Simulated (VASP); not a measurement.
# MgC2 (P-3m1) in VASP: single point with PBE

Aim: the single point of MgC2 with PBE.

Everything below comes from runs of VASP 6.6.1. Logs are shortened: lines on timing, memory, paths and dates and some standing lists are left out, and cuts for length are marked.

## 1. The cell of the first run

The structure is trigonal, space group P-3m1 (No. 164). The conventional cell has a = 4.140 Å, b = 4.140 Å, c = 2.887 Å, α = 90.00°, β = 90.00°, γ = 120.00°. Within 3.6 Å of Mg (site symmetry -3m) lie 12 C at 2.77 to 2.82 Å and 2 Mg at 2.89 Å. Within 3.2 Å of C (site symmetry 3m) lie 5 C at 2.39 to 2.89 Å and 6 Mg at 2.77 to 2.82 Å.

The cell was generated, and may not be a known phase.

## 2. Single point, PBE

The input, INCAR:

```
SYSTEM = MgC2
ALGO = Normal
EDIFF = 1E-6
ENCUT = 600
GGA = PE
GGA_COMPAT = .FALSE.
ISIF = 2
ISMEAR = 0
LASPH = .TRUE.
LCHARG = .FALSE.
LREAL = .FALSE.
LWAVE = .FALSE.
NBANDS = 12
NELM = 120
PREC = Accurate
SIGMA = 0.1
```

The input, KPOINTS:

```
k-points
0
G
  6 6 6
  0 0 0
```

The input, POSCAR:

```
MgC2
1.0
    4.1399883800      0.0000000000      0.0000000000
   -2.0699941900      3.5853351100      0.0000000000
    0.0000000000      0.0000000000      2.8869137300
Mg C
1 2
Direct
    0.0000000000      0.0000000000      0.0000000000
    0.6666666700      0.3333333300      0.5182460000
    0.3333333300      0.6666666700      0.4817540000
```

Potentials or basis: VASP PAW PBE potentials, release 64 (Mg, C).

Command:

```bash
$ cat potpaw_PBE.64/Mg/POTCAR potpaw_PBE.64/C/POTCAR > POTCAR
$ mpirun -np 1 vasp_std > vasp.out
```

OUTCAR:

```text
SYSTEM = MgC2
   EDIFF = 1E-6
   ENCUT = 600
   GGA = PE
   ISIF = 2
   ISMEAR = 0
   LASPH = .TRUE.
   LREAL = .FALSE.
   NELM = 120
   PREC = Accurate

 ion  position               nearest neighbor table
   1  0.000  0.000  0.000-   2 2.77   3 2.77   2 2.77   3 2.77   2 2.77   3 2.77   2 2.82   3 2.82
                             2 2.82   3 2.82   2 2.82   3 2.82
   2  0.667  0.333  0.518-   1 2.77   1 2.77   1 2.77   1 2.82   1 2.82   1 2.82
   3  0.333  0.667  0.482-   1 2.77   1 2.77   1 2.77   1 2.82   1 2.82   1 2.82

  LATTYP: Found a hexagonal cell.
 ALAT       =     4.1399883800
 C/A-ratio  =     0.6973241142

  Lattice vectors:

 A1 = (   4.1399883800,   0.0000000000,   0.0000000000)
 A2 = (  -2.0699941900,   3.5853351100,   0.0000000000)
 A3 = (   0.0000000000,   0.0000000000,   2.8869137300)

Analysis of symmetry for initial positions (statically):
=====================================================================
 Subroutine PRICEL returns:
 Original cell was already a primitive cell.

 Routine SETGRP: Setting up the symmetry group for a
 hexagonal supercell.

 Subroutine GETGRP returns: Found 12 space group operations
 (whereof 12 operations were pure point group operations)
 out of a pool of 24 trial point group operations.

The static configuration has the point symmetry D_3d.

Analysis of symmetry for dynamics (positions and initial velocities):
=====================================================================
 Subroutine PRICEL returns:
 Original cell was already a primitive cell.

 Routine SETGRP: Setting up the symmetry group for a
 hexagonal supercell.

 Subroutine GETGRP returns: Found 12 space group operations
 (whereof 12 operations were pure point group operations)
 out of a pool of 24 trial point group operations.

The dynamic configuration has the point symmetry D_3d.

 Subroutine INISYM returns: Found 12 space group operations
 (whereof 12 operations are pure point group operations),
 and found     1 'primitive' translations

----------------------------------------------------------------------------------------

                                     Primitive cell

  volume of cell :      42.8512

  direct lattice vectors                    reciprocal lattice vectors
     4.139988380  0.000000000  0.000000000     0.241546572  0.139456978  0.000000000
    -2.069994190  3.585335110  0.000000000     0.000000000  0.278913956  0.000000000
     0.000000000  0.000000000  2.886913730     0.000000000  0.000000000  0.346390677

  length of vectors
     4.139988380  4.139988381  2.886913730     0.278913956  0.278913956  0.346390677

  position of ions in fractional coordinates (direct lattice)
     0.000000000  0.000000000  0.000000000
     0.666666670  0.333333330  0.518246000
     0.333333330  0.666666670  0.481754000

  ion indices of the primitive-cell ions
   primitive index   ion index
                 1           1
                 2           2
                 3           3

----------------------------------------------------------------------------------------

 KPOINTS: k-points

Automatic generation of k-mesh.
 Grid dimensions read from file:
 generate k-points for:    6    6    6

 Generating k-lattice:

  Cartesian coordinates                     Fractional coordinates (reciprocal lattice)
     0.040257762  0.023242830  0.000000000     0.166666667  0.000000000  0.000000000
     0.000000000  0.046485659  0.000000000     0.000000000  0.166666667  0.000000000
     0.000000000  0.000000000  0.057731779     0.000000000  0.000000000  0.166666667

  Length of vectors
     0.046485659  0.046485659  0.057731779

  Shift w.r.t. Gamma in fractional coordinates (k-lattice)
     0.000000000  0.000000000  0.000000000

 Subroutine IBZKPT returns following result:
 ===========================================

 Found     34 irreducible k-points:

 Following reciprocal coordinates:
            Coordinates               Weight
  0.000000  0.000000  0.000000      1.000000
  0.166667  0.000000  0.000000      6.000000
  0.333333  0.000000  0.000000      6.000000
  0.500000  0.000000  0.000000      3.000000
  0.166667  0.166667  0.000000      6.000000
  0.333333  0.166667  0.000000     12.000000
[... 16 lines left out ...]
  0.500000  0.000000  0.333333      6.000000
  0.166667  0.166667  0.333333     12.000000
 [... further k-points ...]
   k-points           NKPTS =     34   k-points in BZ     NKDIM =     34   number of bands    NBANDS=     12
   number of dos      NEDOS =    301   number of ions     NIONS =      3
   total plane-waves  NPLWV =  31104
   dimension x,y,z NGX =    36 NGY =   36 NGZ =   24
   dimension x,y,z NGXF=    72 NGYF=   72 NGZF=   48
   ions per type =               1   2
   NGX,Y,Z   is equivalent  to a cutoff of  14.46, 14.46, 13.82 a.u.
   NGXF,Y,Z  is equivalent  to a cutoff of  28.91, 28.91, 27.64 a.u.
 SYSTEM =  MgC2
   PREC   = accura    normal or accurate (medium, high low for compatibility)
   ISTART =      0    job   : 0-new  1-cont  2-samecut
   ICHARG =      2    charge: 1-file 2-atom 10-const
   ISPIN  =      1    spin polarized calculation?
   LNONCOLLINEAR =      F non collinear calculations
   LSORBIT =      F    spin-orbit coupling
   LASPH  =      T    aspherical Exc in radial PAW
   ENCUT  =  600.0 eV  44.10 Ry    6.64 a.u.   8.27  8.27  5.77*2*pi/ulx,y,z
   NELM   =    120;   NELMIN=  2; NELMDL= -5     # of ELM steps
   EDIFF  = 0.1E-05   stopping-criterion for ELM
   LREAL  =      F    real-space projection
   EDIFFG = 0.1E-04   stopping-criterion for IOM
   NSW    =      0    number of steps for IOM
   IBRION =     -1    ionic relax: 0-MD 1-quasi-New 2-CG
   NFREE  =      0    steps in history (QN), initial steepest desc. (CG)
   ISIF   =      2    stress and relaxation
   ISYM   =      2    0-nonsym 1-usesym 2-fastsym
   POTIM  = 0.5000    time-step for ionic-motion
   TEBEG  =    0.0;   TEEND  =   0.0 temperature during run
   PSTRESS=    0.0 pullay stress
   NELECT =      10.0000    total number of electrons
   NUPDOWN=      -1.0000    fix difference up-down
   EMIN   =  10.00;   EMAX   =-10.00  energy-range for DOS
   EFERMI =   0.00;   METHOD = LEGACY
   ISMEAR =     0;   SIGMA  =   0.10  broadening in eV -4-tet -1-fermi 0-gaus
   EFERMI_NEDOS =   21; number of points for ismear=-14 and -15
   IALGO  =     38    algorithm
   IMIX   =      4    mixing-type and parameters
     AMIX     =   0.40;   BMIX     =  1.00
     AMIX_MAG =   1.60;   BMIX_MAG =  1.00
  volume/ion in A,a.u.               =      14.28        96.39
  Fermi-wavevector in a.u.,A,eV,Ry     =   1.007907  1.904669 13.821848  1.015877
  Thomas-Fermi vector in A             =   2.140741
   LORBIT       =      0    0 simple, 1 ext, 2 COOP (PROOUT), +10 PAW based schemes
   GGA     = PE    functional components
   LHFCALC =     F    Hartree Fock is set to
   AEXX    =    0.0000 exact exchange contribution
   IVDW    =     0    specifies the selected vdW correction
   LEPSILON=     F    determine dielectric tensor
   LRPA    =     F    only Hartree local field effects (RPA)
 non-spin polarized calculation
 Gauss-broadening in eV      SIGMA  =   0.10
  energy-cutoff  :      600.00
  volume of cell :       42.85
 maximum number of plane-waves:      1464
 NGX is ok and might be reduce to    36

 number of electron      10.0000000 magnetization

 Free energy of the ion-electron system (eV)
  ---------------------------------------------------
  ext. energy  EPLUGINS =         0.00000000
  ---------------------------------------------------
  free energy    TOTEN  =       -11.96761103 eV

  energy without entropy =      -11.95937515  energy(sigma->0) =      -11.96349309

 E-fermi :   2.6783     XC(G=0):  -9.6768

 val. band max:        2.6406401558   @ k =   0.0000   0.3333   0.1667
 cond. band min:       2.6815147282   @ k =   0.1667   0.1667   0.0000
 fundamental gap:      0.0408745724
 Fermi energy:         2.6783319225

 k-point     1 :       0.0000    0.0000    0.0000
  band No.  band energies     occupation
      1      -9.4414      2.00000
      2      -3.5898      2.00000
      3       0.3118      2.00000
      4       0.3118      2.00000
      5       3.0752      0.00000
      6       3.0752      0.00000
      7       3.7493      0.00000
      8       4.7237      0.00000
      9       6.0841      0.00000
     10      11.4940      0.00000
     11      13.1017      0.00000
     12      13.1017      0.00000

 k-point     2 :       0.1667    0.0000    0.0000
  band No.  band energies     occupation
      1      -9.2063      2.00000
      2      -4.2998      2.00000
      3      -0.1083      2.00000
      4       0.3930      2.00000
      5       2.6934      0.83158
      6       3.8213      0.00000
      7       3.8791      0.00000
      8       5.8966      0.00000
      9       6.2482      0.00000
     10      11.5450      0.00000
     11      12.8690      0.00000
     12      12.9380      0.00000

 k-point     3 :       0.3333    0.0000    0.0000
  band No.  band energies     occupation
      1      -8.5459      2.00000
      2      -5.6545      2.00000
      3      -0.6675      2.00000
      4      -0.1893      2.00000
      5       3.8644      0.00000
      6       4.2396      0.00000
      7       5.1517      0.00000
      8       5.5495      0.00000
      9       7.5467      0.00000
     10      11.1154      0.00000
     11      12.4930      0.00000
     12      13.6298      0.00000

 k-point     4 :       0.5000    0.0000    0.0000
  band No.  band energies     occupation
      1      -7.9011      2.00000
      2      -6.5809      2.00000
      3      -0.8816      2.00000
      4      -0.4962      2.00000
      5       4.4855      0.00000
      6       4.9943      0.00000
      7       5.3281      0.00000
      8       5.8437      0.00000
      9       7.1791      0.00000
     10      11.3097      0.00000
     11      12.1753      0.00000
     12      13.7799      0.00000

 k-point     5 :       0.1667    0.1667    0.0000
  band No.  band energies     occupation
      1      -8.7541      2.00000
      2      -5.2496      2.00000
      3      -1.2465      2.00000
      4       1.1602      2.00000
      5       2.6815      0.96410
      6       4.1125      0.00000
      7       5.1014      0.00000
      8       5.6579      0.00000
      9       7.3373      0.00000
     10      11.1408      0.00000
     11      12.7489      0.00000
     12      13.3569      0.00000
[... 228 lines left out ...]
      1      -7.4606      2.00000
      2      -4.7108      2.00000
      3       0.1231      2.00000
      4       0.1928      2.00000
      5       0.9381      2.00000
      6       2.5745      1.85790
      7       4.6007      0.00000
      8       5.7470      0.00000
      9       8.0928      0.00000
     10       9.5176      0.00000
     11      10.3880      0.00000
     12      12.8814      0.00000

 k-point    22 :       0.0000    0.3333    0.3333
  band No.  band energies     occupation
      1      -7.4613      2.00000
      2      -4.7064      2.00000
      3       0.0363      2.00000
      4       0.1965      2.00000
      5       1.0400      2.00000
      6       2.5716      1.86879
      7       4.6439      0.00000
      8       5.6948      0.00000
      9       7.8183      0.00000
     10       9.7813      0.00000
     11      10.6147      0.00000
     12      12.7412      0.00000

 k-point    23 :       0.5000    0.0000    0.3333
  band No.  band energies     occupation
      1      -6.8789      2.00000
      2      -5.5534      2.00000
      3      -0.0072      2.00000
      4       0.5126      2.00000
      5       0.8873      2.00000
      6       1.8945      2.00000
      7       5.5146      0.00000
      8       6.2766      0.00000
      9       7.4756      0.00000
     10       9.4296      0.00000
     11      10.2223      0.00000
     12      13.1007      0.00000

 k-point    24 :       0.1667    0.1667    0.3333
  band No.  band energies     occupation
      1      -7.6524      2.00000
      2      -4.3440      2.00000
      3      -0.2627      2.00000
      4      -0.0236      2.00000
      5       1.9446      2.00000
      6       2.8260      0.03680
      7       3.7082      0.00000
      8       5.6539      0.00000
      9       7.9225      0.00000
     10       9.4811      0.00000
     11      11.2970      0.00000
     12      12.4505      0.00000

 [... further k-points ...]

------------------------ aborting loop because EDIFF is reached ----------------------------------------

  FORCE on cell =-STRESS in cart. coord.  units (eV):
  Direction    XX          YY          ZZ          XY          YZ          ZX
  --------------------------------------------------------------------------------------
  -------------------------------------------------------------------------------------
  Total       -8.2642333     -8.2642333     -1.4990182     -0.0000000      0.0000000      0.0000000
  in kB     -308.9942996   -308.9942999    -56.0473158     -0.0000000      0.0000000      0.0000000
  external PRESSURE =    -224.6786384 kB  Pullay stress =       0.0000000 kB

 VOLUME and BASIS-vectors are now :
 -----------------------------------------------------------------------------
  energy-cutoff  :      600.00
  volume of cell :       42.85
      direct lattice vectors                 reciprocal lattice vectors
     4.139988380  0.000000000  0.000000000     0.241546572  0.139456978  0.000000000
    -2.069994190  3.585335110  0.000000000     0.000000000  0.278913956  0.000000000
     0.000000000  0.000000000  2.886913730     0.000000000  0.000000000  0.346390677

 POSITION                                       TOTAL-FORCE (eV/Angst)
 -----------------------------------------------------------------------------------
      0.00000      0.00000      0.00000        -0.000000      0.000000      0.000000
      2.06999      1.19511      1.49613         0.000000      0.000000     -0.227911
     -0.00000      2.39022      1.39078        -0.000000     -0.000000      0.227911
 -----------------------------------------------------------------------------------
    total drift:                                0.000000      0.000000     -0.000000

  FREE ENERGIE OF THE ION-ELECTRON SYSTEM (eV)
  ---------------------------------------------------
  free  energy   TOTEN  =       -11.9676110312 eV

  energy  without entropy=      -11.9593751537  energy(sigma->0) =      -11.96349309
```

Run time: 15 s. Hardware: 1 thread of Intel Xeon 8481C, shared host; peak memory 0.19 GiB.

What came out:

```
Free energy            : -11.9676 eV
Pressure               : -22.5 GPa
Largest force          : 0.228 eV/Å
Band gap on the k mesh : zero (bands 5 and 6 overlap by 3.15 eV)
```

Forces on the atoms (eV/Å):
```
Mg   0.000  0.000  0.000
C    0.000  0.000 -0.228
C    0.000  0.000  0.228
```

Stress tensor (GPa, compression positive):
```
-30.90   0.00   0.00
  0.00 -30.90   0.00
  0.00   0.00  -5.60
```

Caveat: the k points lie up to 0.36 Å⁻¹ apart, too coarse for converged energies and pressures of a metal.

The gap in the log of VASP goes by the Fermi energy; the results here count the filled bands.